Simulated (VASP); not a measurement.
FePb:

```
Fe Pb
1.0
     3.39864    0.00000    0.00000
     0.00000    3.39864    0.00000
     0.00000    0.00000    3.39864
Fe Pb
1 1
Direct
  0.00000 0.00000 0.00000
  0.50000 0.50000 0.50000
```

| Quantity | Value |
| --- | --- |
| Program | VASP 6.6.1 |
| Task | relaxation of cell and atoms |
| Functional | PBE |
| Potentials or basis | VASP PAW PBE potentials, release 64 (Fe, Pb_d) |
| Cutoff | 600 eV |
| k mesh | 12 × 12 × 12 |
| Occupations | gaussian, width 0.1 eV |
| Spin | no spin polarisation |

At the start: pressure -9.9 GPa; volume 19.63 Å³/atom.

Q: How do energy, volume and symmetry change on relaxing?

A: Over 3 steps the energy falls by 81.3 meV/atom and the volume is 17.34 Å³/atom (-11.7 %); space group Pm-3m (No. 221, to 0.1 Å) before and after.

The path:
| step | energy change (eV) | largest force (eV/Å) | pressure (GPa) | volume (Å³) |
| --- | --- | --- | --- | --- |
| 1 | 0.0000 | 0.0000 | -9.92 | 39.26 |
| 2 | -0.1206 | 0.0000 | 7.34 | 32.75 |
| 3 | -0.1625 | 0.0000 | 0.02 | 34.68 |

Final structure:
```yaml
crystal:
  lattice:
    - [3.26106, 0.00000, 0.00000]
    - [0.00000, 3.26106, 0.00000]
    - [0.00000, 0.00000, 3.26106]
  atoms:
    - { symbol: Fe, position: [0.00000, 0.00000, 0.00000] }
    - { symbol: Pb, position: [0.50000, 0.50000, 0.50000] }
```

Caveat: the run has no spin polarisation.

The PBE cell relaxation behind this (2 atoms in its input) took 2.1 min (wall time) on one MPI rank of Intel Xeon Platinum 8488C (Sapphire Rapids). Launch command: `mpirun -np 1 vasp_std > vasp.out`. The host was shared with other jobs, which can slow a run.
